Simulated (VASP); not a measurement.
# FePt (P4/mmm) in VASP: notebook, part 2 of 2

VASP 6.6.1. Earlier steps stand in the parts before.

## (3) Relaxation of cell and atoms, PBEsol, collinear spin, ferromagnetic start, target pressure -2 GPa, at which the enthalpy is minimised

This run uses another cell than the first one, of 13.80 Å³/atom.

INCAR reads:

```
PREC     = Accurate       # precision mode
ENCUT    = 600            # plane-wave cutoff, eV
EDIFF    = 1E-7           # SCF threshold, eV
ISMEAR   = -1             # smearing method
SIGMA    = 0.2            # smearing width, eV
LREAL    = F              # projectors in reciprocal space
LASPH    = T              # aspherical terms in the spheres
NELM     = 200            # most SCF steps
ALGO     = Normal         # electronic algorithm
ISIF     = 3              # what is computed and relaxed
LWAVE    = F              # write WAVECAR
LCHARG   = F              # write CHGCAR
ISPIN    = 2              # spin polarisation
MAGMOM   = 4.5 0          # initial moments
LORBIT   = 11             # projections on sites
LMAXMIX  = 4              # l up to which the mixer works
GGA      = PS             # functional
IBRION   = 2              # ionic algorithm
NSW      = 100            # ionic steps
EDIFFG   = -0.05          # ionic threshold
PSTRESS  = -20.0        
GGA_COMPAT= F            
NELMIN   = 4
```

KPOINTS reads:

```
Automatic mesh
0
Gamma
  4 4 3
```

POSCAR reads:

```
FePt
1.0
    2.7235000000      0.0000000000      0.0000000000
    0.0000000000      2.7235000000      0.0000000000
    0.0000000000      0.0000000000      3.7200000000
Fe Pt
1 1
Direct
    0.0000000000      0.0000000000      0.0000000000
    0.5000000000      0.5000000000      0.5000000000
```

Potentials or basis: VASP PAW PBE potentials, release 64 (Fe, Pt).

Command:

```
$ cat potpaw_PBE.64/Fe/POTCAR potpaw_PBE.64/Pt/POTCAR > POTCAR
$ mpirun -np 1 vasp_std > vasp.out
```

OUTCAR:

```text
PREC = Accurate
   ENCUT = 600
   EDIFF = 1E-7
   ISMEAR = -1
   LREAL = F
   LASPH = T
   NELM = 200
   ISIF = 3
   ISPIN = 2
   LORBIT = 11
   GGA = PS
   IBRION = 2
   NSW = 100
   EDIFFG = -0.05
   PSTRESS = -20.0
   NELMIN = 4

 ion  position               nearest neighbor table
   1  0.000  0.000  0.000-   2 2.68   2 2.68   2 2.68   2 2.68   2 2.68   2 2.68   2 2.68   2 2.68

   2  0.500  0.500  0.500-   1 2.68   1 2.68   1 2.68   1 2.68   1 2.68   1 2.68   1 2.68   1 2.68

  LATTYP: Found a simple tetragonal cell.
 ALAT       =     2.7235000000
 C/A-ratio  =     1.3658894804

  Lattice vectors:

 A1 = (   2.7235000000,   0.0000000000,   0.0000000000)
 A2 = (   0.0000000000,   2.7235000000,   0.0000000000)
 A3 = (   0.0000000000,   0.0000000000,   3.7200000000)

Analysis of symmetry for initial positions (statically):
=====================================================================
 Subroutine PRICEL returns:
 Original cell was already a primitive cell.

 Routine SETGRP: Setting up the symmetry group for a
 simple tetragonal supercell.

 Subroutine GETGRP returns: Found 16 space group operations
 (whereof 16 operations were pure point group operations)
 out of a pool of 16 trial point group operations.

The static configuration has the point symmetry D_4h.

Analysis of symmetry for dynamics (positions and initial velocities):
=====================================================================
 Subroutine PRICEL returns:
 Original cell was already a primitive cell.

 Routine SETGRP: Setting up the symmetry group for a
 simple tetragonal supercell.

 Subroutine GETGRP returns: Found 16 space group operations
 (whereof 16 operations were pure point group operations)
 out of a pool of 16 trial point group operations.

The dynamic configuration has the point symmetry D_4h.

Analysis of structural, dynamic, and magnetic symmetry:
=====================================================================
 Subroutine PRICEL returns:
[... 146 lines left out ...]

------------------------ aborting loop because EDIFF is reached ----------------------------------------

  FORCE on cell =-STRESS in cart. coord.  units (eV):
  Direction    XX          YY          ZZ          XY          YZ          ZX
  --------------------------------------------------------------------------------------
  -------------------------------------------------------------------------------------
  Total       -1.8948320     -1.8948320      0.2406575      0.0000000      0.0000000     -0.0000000
  in kB     -110.0230269   -110.0230269     13.9737280      0.0000000      0.0000000     -0.0000000
  external PRESSURE =     -48.6907753 kB  Pullay stress =     -20.0000000 kB
[... 215 lines left out ...]
--------------------------------------- Ionic step        7  -------------------------------------------

 number of electron      18.0000000 magnetization       2.9961435

 Free energy of the ion-electron system (eV)
  ---------------------------------------------------
  ext. energy  EPLUGINS =         0.00000000
  ---------------------------------------------------
  free energy    TOTEN  =       -16.48789215 eV

  energy without entropy =      -16.26988065  energy(sigma->0) =      -16.37888640

 E-fermi :   8.9969     XC(G=0): -13.3495

 val. band max:        8.9915697839   @ k =   0.2500   0.2500   0.0000
 cond. band min:       9.0207031963   @ k =   0.5000   0.0000   0.3333
 fundamental gap:      0.0291334124
 Fermi energy:         8.9969352628

 spin component 1

 k-point     1 :       0.0000    0.0000    0.0000
  band No.  band energies     occupation
      1      -1.0089      1.00000
      2       2.3019      1.00000
      3       2.3393      1.00000
      4       5.6530      1.00000
      5       5.6530      1.00000
      6       5.8461      1.00000
      7       6.8966      0.99997
      8       7.1967      0.99988
      9       8.5354      0.90950
     10       8.6272      0.86396
     11       8.6272      0.86396
     12      10.2189      0.00222
     13      17.7130      0.00000
     14      21.5879      0.00000
[... 184 lines left out ...]
      1       2.1145      1.00000
      2       3.5470      1.00000
      3       3.5470      1.00000
      4       4.1739      1.00000
      5       6.1741      1.00000
      6       6.1741      1.00000
      7       7.0782      0.99993
      8       7.5360      0.99933
      9       8.3036      0.96972
     10       9.8656      0.01283
     11      14.2294      0.00000
     12      14.2294      0.00000
     13      17.4458      0.00000
     14      17.5841      0.00000
     15      18.9041      0.00000
 Fermi energy:         8.9969352628

 spin component 2

 k-point     1 :       0.0000    0.0000    0.0000
  band No.  band energies     occupation
      1      -0.8681      1.00000
      2       2.5741      1.00000
      3       2.7325      1.00000
      4       6.6018      0.99999
      5       6.6018      0.99999
      6       7.8201      0.99722
      7       8.3817      0.95590
      8       9.1336      0.33551
      9      10.4127      0.00084
     10      10.6685      0.00023
     11      10.6685      0.00023
     12      10.6973      0.00020
     13      18.5300      0.00000
     14      21.8797      0.00000
[... 230 lines left out ...]
  energy  without entropy=      -16.2698806490  energy(sigma->0) =      -16.37888640

  enthalpy is  TOTEN    =       -16.8237362246 eV   P V=       -0.3358440698

 reached required accuracy - stopping structural energy minimisation

 total charge

# of ion       s       p       d       tot
------------------------------------------
    1        0.415   0.461   6.170   7.047
    2        0.733   0.695   8.061   9.489
--------------------------------------------------
tot          1.149   1.156  14.231  16.536

 magnetization (x)

# of ion       s       p       d       tot
------------------------------------------
    1       -0.004  -0.012   2.756   2.740
    2       -0.016  -0.071   0.320   0.232
--------------------------------------------------
tot         -0.020  -0.083   3.075   2.972
```

CONTCAR:

```text
FePt
   1.00000000000000
     2.6409481724132622   -0.0000000000000000   -0.0000000000000000
     0.0000000000000000    2.6409481724132622   -0.0000000000000000
     0.0000000000000000    0.0000000000000000    3.8574340881175142
  Fe              Pt
     1     1
Direct
     0.0000000000000000    0.0000000000000000    1.0000000000000000
     0.5000000000000000    0.5000000000000000    0.5000000000000000

  0.00000000E+00  0.00000000E+00  0.00000000E+00
  0.00000000E+00  0.00000000E+00  0.00000000E+00
```

Wall time 1.9 min (1 thread of Intel Xeon 8259CL, shared host); peak memory 0.15 GiB.

Results:

```yaml
Free_energy: -16.4879 eV
Relaxed_volume: 13.45 Å³/atom
Relaxed_cell: a = 2.641 Å, b = 2.641 Å, c = 3.857 Å, α = 90.00°, β = 90.00°, γ = 90.00°
Space_group_after_relaxing_to_0.1_Å: P4/mmm (No. 123)
Energy_change_on_relaxing_the_run_minimises_the_enthalpy: -36.1 meV/atom
Ionic_steps: 7
Pressure_after_relaxing: -2.0 GPa
Net_moment: 3.00 μB per cell
Site_moments: Fe +2.74; Pt +0.23 μB
Valence_electrons_inside_the_program's_atomic_spheres: Fe 7.05; Pt 9.49
```

The path:
| step | energy change (eV) | largest force (eV/Å) | pressure (GPa) | volume (Å³) |
| --- | --- | --- | --- | --- |
| 1 | 0.0000 | 0.0000 | -6.87 | 27.59 |
| 2 | -0.0561 | 0.0000 | 6.64 | 25.93 |
| 3 | -0.0603 | 0.0000 | 1.94 | 26.43 |
| 4 | -0.0687 | 0.0000 | -2.24 | 26.96 |
| 5 | -0.0731 | 0.0000 | -1.21 | 26.81 |
| 6 | -0.0706 | 0.0000 | -2.83 | 27.01 |
| 7 | -0.0722 | 0.0000 | -1.98 | 26.90 |

Final structure:
```
Fe Pt
1.0
     2.64095    0.00000    0.00000
     0.00000    2.64095    0.00000
     0.00000    0.00000    3.85743
Fe Pt
1 1
Direct
  0.00000 0.00000 0.00000
  0.50000 0.50000 0.50000
```

Caveat: the k points lie up to 0.59 Å⁻¹ apart in the final cell; the cell is relaxed towards a set pressure, so the run minimises the enthalpy, not the energy; the PAW data sets were made with another functional, which shifts forces and pressure a little; spin-orbit coupling is left out, which moves the levels of the heavy elements.
